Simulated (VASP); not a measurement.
A run of VASP 6.6.1:

File INCAR:

```
PREC     = Accurate       # precision mode
ENCUT    = 520            # plane-wave cutoff, eV
EDIFF    = 1E-7           # SCF threshold, eV
ISMEAR   = 0              # smearing method
SIGMA    = 0.01           # smearing width, eV
LREAL    = F              # projectors in reciprocal space
LASPH    = T              # aspherical terms in the spheres
NELM     = 60             # most SCF steps
ALGO     = Normal         # electronic algorithm
ISIF     = 2              # what is computed and relaxed
LWAVE    = F              # write WAVECAR
LCHARG   = F              # write CHGCAR
GGA      = PE             # functional
NBANDS   = 25             # bands
```

Contents of KPOINTS:

```
regular mesh
0
Gamma
  6 6 6
```

Contents of POSCAR:

```
RbAgBr2
1.0
    2.2502299620      1.2991708743      7.3759699756
   -2.2502299620      1.2991708743      7.3759699756
    0.0000000000     -2.5983417486      7.3759699756
Rb Ag Br
1 1 2
Direct
    1.0000000000      0.0000000000      0.0000000000
    0.5000000000      0.5000000000      0.5000000000
    0.2333955512      0.2333955512      0.2333955512
    0.7666044488      0.7666044488      0.7666044488
```

Potentials or basis: VASP PAW PBE potentials, release 64 (Rb_sv, Ag, Br).

Command:

```sh
$ cat potpaw_PBE.64/Rb_sv/POTCAR potpaw_PBE.64/Ag/POTCAR potpaw_PBE.64/Br/POTCAR > POTCAR
$ mpirun -np 1 vasp_std > vasp.out
```

Hardware: 1 thread of Oxide Virtual Turin-like Processor, with other jobs on the host.

How long does it take, and how much memory?

Run time: 2.7 min on 1 thread of Oxide Virtual Turin-like Processor, on a shared host, peak memory 0.5 GiB. Counts: scf iterations 14, k points 32.
